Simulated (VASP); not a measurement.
# Ga2O3 (R-3c) in VASP: relaxation of cell and atoms with r2SCAN

Aim: the relaxation of cell and atoms of Ga2O3 with r2SCAN.

Program: VASP 6.6.1. These are calculated values, not measurements. Logs are shortened: lines on timing, memory, paths and dates and some standing lists are left out, and cuts for length are marked.

**1. The cell of the first run**

It takes space group R-3c (No. 167, trigonal). The conventional cell has a = 5.058 Å, b = 5.058 Å, c = 13.623 Å, α = 90.00°, β = 90.00°, γ = 120.00°. Within 2.6 Å of Ga (site symmetry 3) lie 6 O at 1.95 to 2.10 Å. Within 2.9 Å of O (site symmetry 2) lie 4 Ga at 1.95 to 2.10 Å and 8 O at 2.66 to 2.88 Å.

**2. Relaxation of cell and atoms, r2SCAN**

The input, POSCAR:

```
Ga2O3
1.0
    2.5288850114      1.4600524421      4.5410089290
   -2.5288850114      1.4600524421      4.5410089290
    0.0000000000     -2.9201048842      4.5410089290
Ga O
4 6
Direct
    0.8558408842      0.8558408842      0.8558408842
    0.3558408842      0.3558408842      0.3558408842
    0.1441591158      0.1441591158      0.1441591158
    0.6441591158      0.6441591158      0.6441591158
    0.4468690113      0.0531309887      0.7500000000
    0.0531309887      0.7500000000      0.4468690113
    0.5531309887      0.9468690113      0.2500000000
    0.2500000000      0.5531309887      0.9468690113
    0.9468690113      0.2500000000      0.5531309887
    0.7500000000      0.4468690113      0.0531309887
```

The input, INCAR.step1:

```
SYSTEM = Ga2O3
  PREC = Accurate
  ENCUT = 600
  ISMEAR = -1
  SIGMA = 0.02
  LREAL = .False.
  LASPH = .True.
  NELM = 60
  GGA = PE
  ALGO = Normal
  EDIFF = 1E-4
  LWAVE = .True.
  LCHARG = .False.
  KPAR = 4
```

The input, INCAR.step2:

```
SYSTEM = Ga2O3
  PREC = Accurate
  ENCUT = 600
  EDIFF = 1E-7
  ISMEAR = -1
  SIGMA = 0.02
  LREAL = .False.
  LASPH = .True.
  NELM = 60
  ALGO = Normal
  ISIF = 3
  LWAVE = .False.
  LCHARG = .False.
  METAGGA = R2SCAN
  LMIXTAU = .True.
  IBRION = 2
  NSW = 80
  EDIFFG = -0.005
  ISTART = 1
  KPAR = 4
```

The input, KPOINTS:

```
regular mesh
0
Gamma
  6 6 6
  0 0 0
```

Potentials or basis: VASP PAW PBE potentials, release 64 (Ga_d, O).

Command:

```
> cat potpaw_PBE.64/Ga_d/POTCAR potpaw_PBE.64/O/POTCAR > POTCAR
> cp INCAR.step1 INCAR
> mpirun -np 4 vasp_std > vasp.out
> cp INCAR.step2 INCAR
> mpirun -np 4 vasp_std > vasp.out
```

OUTCAR:

```text
SYSTEM = Ga2O3
   PREC = Accurate
   ENCUT = 600
   EDIFF = 1E-7
   ISMEAR = -1
   LREAL = .False.
   LASPH = .True.
   NELM = 60
   ISIF = 3
   METAGGA = R2SCAN
   IBRION = 2
   NSW = 80
   EDIFFG = -0.005
   ISTART = 1

 ion  position               nearest neighbor table
   1  0.856  0.856  0.856-   8 1.95   7 1.95   9 1.95   5 2.10   6 2.10  10 2.10   4 2.88
   2  0.356  0.356  0.356-   6 1.95   5 1.95  10 1.95   7 2.10   8 2.10   9 2.10   3 2.88
   3  0.144  0.144  0.144-  10 1.95   5 1.95   6 1.95   7 2.10   9 2.10   8 2.10   2 2.88
   4  0.644  0.644  0.644-   9 1.95   7 1.95   8 1.95   5 2.10  10 2.10   6 2.10   1 2.88
   5  0.447  0.053  0.750-   2 1.95   3 1.95   1 2.10   4 2.10
   6  0.053  0.750  0.447-   2 1.95   3 1.95   1 2.10   4 2.10
   7  0.553  0.947  0.250-   1 1.95   4 1.95   3 2.10   2 2.10
   8  0.250  0.553  0.947-   1 1.95   4 1.95   2 2.10   3 2.10
   9  0.947  0.250  0.553-   4 1.95   1 1.95   3 2.10   2 2.10
  10  0.750  0.447  0.053-   3 1.95   2 1.95   4 2.10   1 2.10

  LATTYP: Found a trigonal (rhomboedric) cell.
 ALAT       =     5.3988679024
 COS(alpha) =     0.5611836936

  Lattice vectors:

 A1 = (   2.5288850114,   1.4600524421,   4.5410089290)
 A2 = (  -2.5288850114,   1.4600524421,   4.5410089290)
 A3 = (   0.0000000000,  -2.9201048842,   4.5410089290)

Analysis of symmetry for initial positions (statically):
=====================================================================
 Subroutine PRICEL returns:
 Original cell was already a primitive cell.

 Routine SETGRP: Setting up the symmetry group for a
 trigonal (rhombohedral) supercell.

 Subroutine GETGRP returns: Found 12 space group operations
 (whereof  6 operations were pure point group operations)
 out of a pool of 12 trial point group operations.

The static configuration has the point symmetry S_6 .
 The point group associated with its full space group is D_3d.

Analysis of symmetry for dynamics (positions and initial velocities):
=====================================================================
 Subroutine PRICEL returns:
 Original cell was already a primitive cell.

 Routine SETGRP: Setting up the symmetry group for a
 trigonal (rhombohedral) supercell.

 Subroutine GETGRP returns: Found 12 space group operations
 (whereof  6 operations were pure point group operations)
 out of a pool of 12 trial point group operations.

The dynamic configuration has the point symmetry S_6 .
 The point group associated with its full space group is D_3d.

 Subroutine INISYM returns: Found 12 space group operations
 (whereof  6 operations are pure point group operations),
 and found     1 'primitive' translations

----------------------------------------------------------------------------------------

                                     Primitive cell

  volume of cell :     100.6007

  direct lattice vectors                    reciprocal lattice vectors
     2.528885011  1.460052442  4.541008929     0.197715593  0.114151151  0.073405126
    -2.528885011  1.460052442  4.541008929    -0.197715593  0.114151151  0.073405126
     0.000000000 -2.920104884  4.541008929     0.000000000 -0.228302302  0.073405126

  length of vectors
     5.398867902  5.398867902  5.398867902     0.239812955  0.239812955  0.239812955

  position of ions in fractional coordinates (direct lattice)
     0.855840884  0.855840884  0.855840884
     0.355840884  0.355840884  0.355840884
     0.144159116  0.144159116  0.144159116
     0.644159116  0.644159116  0.644159116
     0.446869011  0.053130989  0.750000000
     0.053130989  0.750000000  0.446869011
     0.553130989  0.946869011  0.250000000
     0.250000000  0.553130989  0.946869011
     0.946869011  0.250000000  0.553130989
     0.750000000  0.446869011  0.053130989

  ion indices of the primitive-cell ions
   primitive index   ion index
                 1           1
                 2           2
                 3           3
                 4           4
                 5           5
                 6           6
                 7           7
                 8           8
                 9           9
                10          10

----------------------------------------------------------------------------------------

 KPOINTS: regular mesh

Automatic generation of k-mesh.
 Grid dimensions read from file:
 generate k-points for:    6    6    6

 Generating k-lattice:

  Cartesian coordinates                     Fractional coordinates (reciprocal lattice)
     0.032952599  0.019025192  0.012234188     0.166666667  0.000000000  0.000000000
    -0.032952599  0.019025192  0.012234188     0.000000000  0.166666667  0.000000000
     0.000000000 -0.038050384  0.012234188     0.000000000  0.000000000  0.166666667

  Length of vectors
     0.039968826  0.039968826  0.039968826

  Shift w.r.t. Gamma in fractional coordinates (k-lattice)
     0.000000000  0.000000000  0.000000000

 Subroutine IBZKPT returns following result:
 ===========================================

 Found     32 irreducible k-points:

 Following reciprocal coordinates:
            Coordinates               Weight
  0.000000  0.000000  0.000000      1.000000
  0.166667 -0.000000 -0.000000      6.000000
  0.333333 -0.000000  0.000000      6.000000
  0.500000  0.000000 -0.000000      3.000000
  0.166667  0.166667 -0.000000      6.000000
  0.333333  0.166667 -0.000000     12.000000
[... 16 lines left out ...]
  0.500000  0.500000  0.166667      6.000000
 -0.333333  0.500000  0.166667     12.000000
 [... further k-points ...]
   k-points           NKPTS =     32   k-points in BZ     NKDIM =     32   number of bands    NBANDS=     52
   number of dos      NEDOS =    301   number of ions     NIONS =     10
   total plane-waves  NPLWV = 110592
   dimension x,y,z NGX =    48 NGY =   48 NGZ =   48
   dimension x,y,z NGXF=    96 NGYF=   96 NGZF=   96
   ions per type =               4   6
   NGX,Y,Z   is equivalent  to a cutoff of  14.78, 14.78, 14.78 a.u.
   NGXF,Y,Z  is equivalent  to a cutoff of  29.56, 29.56, 29.56 a.u.
 SYSTEM =  Ga2O3
   PREC   = accura    normal or accurate (medium, high low for compatibility)
   ISTART =      1    job   : 0-new  1-cont  2-samecut
   ICHARG =      0    charge: 1-file 2-atom 10-const
   ISPIN  =      1    spin polarized calculation?
   LNONCOLLINEAR =      F non collinear calculations
   LSORBIT =      F    spin-orbit coupling
   LASPH  =      T    aspherical Exc in radial PAW
   ENCUT  =  600.0 eV  44.10 Ry    6.64 a.u.  10.78 10.78 10.78*2*pi/ulx,y,z
   NELM   =     60;   NELMIN=  2; NELMDL=  0     # of ELM steps
   EDIFF  = 0.1E-06   stopping-criterion for ELM
   LREAL  =      F    real-space projection
   EDIFFG = -.5E-02   stopping-criterion for IOM
   NSW    =     80    number of steps for IOM
   IBRION =      2    ionic relax: 0-MD 1-quasi-New 2-CG
   NFREE  =      1    steps in history (QN), initial steepest desc. (CG)
   ISIF   =      3    stress and relaxation
   ISYM   =      2    0-nonsym 1-usesym 2-fastsym
   POTIM  = 0.5000    time-step for ionic-motion
   TEBEG  =    0.0;   TEEND  =   0.0 temperature during run
   PSTRESS=    0.0 pullay stress
   NELECT =      88.0000    total number of electrons
   NUPDOWN=      -1.0000    fix difference up-down
   EMIN   =  10.00;   EMAX   =-10.00  energy-range for DOS
   EFERMI =   0.00;   METHOD = LEGACY
   ISMEAR =    -1;   SIGMA  =   0.02  broadening in eV -4-tet -1-fermi 0-gaus
   EFERMI_NEDOS =   21; number of points for ismear=-14 and -15
   IALGO  =     38    algorithm
   IMIX   =      4    mixing-type and parameters
     AMIX     =   0.40;   BMIX     =  1.00
     AMIX_MAG =   1.60;   BMIX_MAG =  1.00
  volume/ion in A,a.u.               =      10.06        67.89
  Fermi-wavevector in a.u.,A,eV,Ry     =   1.565676  2.958699 33.352541  2.451343
  Thomas-Fermi vector in A             =   2.668117
   LORBIT       =      0    0 simple, 1 ext, 2 COOP (PROOUT), +10 PAW based schemes
   METAGGA = R2SCAN    functional components
   LHFCALC =     F    Hartree Fock is set to
   AEXX    =    0.0000 exact exchange contribution
   IVDW    =     0    specifies the selected vdW correction
   LEPSILON=     F    determine dielectric tensor
   LRPA    =     F    only Hartree local field effects (RPA)
 conjugate gradient relaxation of ions
 non-spin polarized calculation
  energy-cutoff  :      600.00
  volume of cell :      100.60
 maximum number of plane-waves:      3378
 NGX is ok and might be reduce to    48

--------------------------------------- Ionic step        1  -------------------------------------------

 number of electron      88.0000001 magnetization

 Free energy of the ion-electron system (eV)
  ---------------------------------------------------
  ext. energy  EPLUGINS =         0.00000000
  ---------------------------------------------------
  free energy    TOTEN  =      -102.27363851 eV

  energy without entropy =     -102.27363851  energy(sigma->0) =     -102.27363851

------------------------ aborting loop because EDIFF is reached ----------------------------------------

  FORCE on cell =-STRESS in cart. coord.  units (eV):
  Direction    XX          YY          ZZ          XY          YZ          ZX
  --------------------------------------------------------------------------------------
  -------------------------------------------------------------------------------------
  Total       -5.0936738     -5.0936738     -4.6559178      0.0000000      0.0000000      0.0000000
  in kB      -81.1223580    -81.1223580    -74.1506124      0.0000000      0.0000000      0.0000000
  external PRESSURE =     -78.7984428 kB  Pullay stress =       0.0000000 kB
[... 113 lines left out ...]
  FREE ENERGIE OF THE ION-ELECTRON SYSTEM (eV)
  ---------------------------------------------------
  free  energy   TOTEN  =      -102.3675407765 eV

  energy  without entropy=     -102.3675407765  energy(sigma->0) =     -102.36754078

[... ionic steps 4 to 8 ...]

--------------------------------------- Ionic step        9  -------------------------------------------

 number of electron      87.9999997 magnetization

------------------------ aborting loop because EDIFF is reached ----------------------------------------
[... 83 lines left out ...]
--------------------------------------- Ionic step       11  -------------------------------------------

 number of electron      87.9999998 magnetization

 Free energy of the ion-electron system (eV)
  ---------------------------------------------------
  ext. energy  EPLUGINS =         0.00000000
  ---------------------------------------------------
  free energy    TOTEN  =      -102.36846753 eV

  energy without entropy =     -102.36846753  energy(sigma->0) =     -102.36846753

 E-fermi :   4.5486     XC(G=0): -13.1196

 val. band max:        4.0579450374   @ k =  -0.1667   0.1667   0.0000
 cond. band min:       7.5332897398   @ k =   0.0000   0.0000   0.0000
 fundamental gap:      3.4753447024
 Fermi energy:         4.5486473106

 k-point     1 :       0.0000    0.0000    0.0000
  band No.  band energies     occupation
      1     -15.8178      2.00000
      2     -13.8563      2.00000
      3     -13.8478      2.00000
      4     -13.8478      2.00000
      5     -13.8232      2.00000
      6     -13.8232      2.00000
[... 1309 lines left out ...]
     51      14.8801      0.00000
     52      15.7718      0.00000

 [... further k-points ...]

------------------------ aborting loop because EDIFF is reached ----------------------------------------

  FORCE on cell =-STRESS in cart. coord.  units (eV):
  Direction    XX          YY          ZZ          XY          YZ          ZX
  --------------------------------------------------------------------------------------
  -------------------------------------------------------------------------------------
  Total       -0.0102697     -0.0102697     -0.0082529      0.0000000     -0.0000000      0.0000000
  in kB       -0.1696018     -0.1696018     -0.1362945      0.0000000     -0.0000000      0.0000000
  external PRESSURE =      -0.1584994 kB  Pullay stress =       0.0000000 kB
[... 25 lines left out ...]
  FREE ENERGIE OF THE ION-ELECTRON SYSTEM (eV)
  ---------------------------------------------------
  free  energy   TOTEN  =      -102.3684675289 eV

  energy  without entropy=     -102.3684675289  energy(sigma->0) =     -102.36846753

 reached required accuracy - stopping structural energy minimisation
```

It took 75 min on 4 MPI ranks of Oxide Virtual Turin-like, shared host; peak memory 0.44 GiB.

Results:

```yaml
Free_energy: -102.3685 eV
Relaxed_volume: 9.70 Å³/atom
Relaxed_cell: a = 5.334 Å, b = 5.334 Å, c = 5.334 Å, α = 55.85°, β = 55.85°, γ = 55.85°
Space_group_after_relaxing_to_0.1_Å: R-3c (No. 167)
Energy_gained_by_relaxing: 9.5 meV/atom
Ionic_steps: 11
Pressure_after_relaxing: 0.0 GPa
Largest_force_after_relaxing: 0.004 eV/Å
Band_gap_on_the_k_mesh: 3.48 eV (least direct gap 3.73 eV)
```

Forces in eV/Å, atoms in the order of the input:
```
Ga   0.000  0.000 -0.004
Ga   0.000  0.000 -0.004
Ga   0.000  0.000  0.004
Ga   0.000  0.000  0.004
O    0.003  0.000  0.000
O   -0.002 -0.003  0.000
O   -0.003  0.000  0.000
O    0.002 -0.003  0.000
O    0.002  0.003  0.000
O   -0.002  0.003  0.000
```

Step by step:
```
step  energy change (eV)  largest force (eV/Å)  pressure (GPa)  volume (Å³)
   1              0.0000                0.0840           -7.88       100.60
   2              0.0015                0.0552            9.28        93.57
   3             -0.0939                0.0675            0.09        96.99
   4             -0.0939                0.0679           -0.09        97.06
   5             -0.0946                0.0218           -0.09        97.05
   6             -0.0947                0.0154           -0.09        97.04
   7             -0.0947                0.0132           -0.09        97.04
   8             -0.0947                0.0114           -0.09        97.04
   9             -0.0948                0.0064            0.10        96.97
  10             -0.0948                0.0062            0.11        96.97
  11             -0.0948                0.0036           -0.02        97.01
```

Final structure:
```cif
data_structure
_symmetry_space_group_name_H-M 'P 1'
_symmetry_Int_Tables_number 1
_cell_length_a 5.3345
_cell_length_b 5.3345
_cell_length_c 5.3345
_cell_angle_alpha 55.851
_cell_angle_beta 55.851
_cell_angle_gamma 55.851
_cell_volume 97.01
loop_
_atom_site_label
_atom_site_type_symbol
_atom_site_fract_x
_atom_site_fract_y
_atom_site_fract_z
_atom_site_occupancy
Ga1 Ga 0.85532 0.85532 0.85532 1
Ga2 Ga 0.35532 0.35532 0.35532 1
Ga3 Ga 0.14468 0.14468 0.14468 1
Ga4 Ga 0.64468 0.64468 0.64468 1
O1 O 0.44669 0.05331 0.75000 1
O2 O 0.05331 0.75000 0.44669 1
O3 O 0.55331 0.94669 0.25000 1
O4 O 0.25000 0.55331 0.94669 1
O5 O 0.94669 0.25000 0.55331 1
O6 O 0.75000 0.44669 0.05331 1
```

Caveat: the PAW data sets were made with another functional, which shifts forces and pressure a little. A k mesh can miss the band edges.
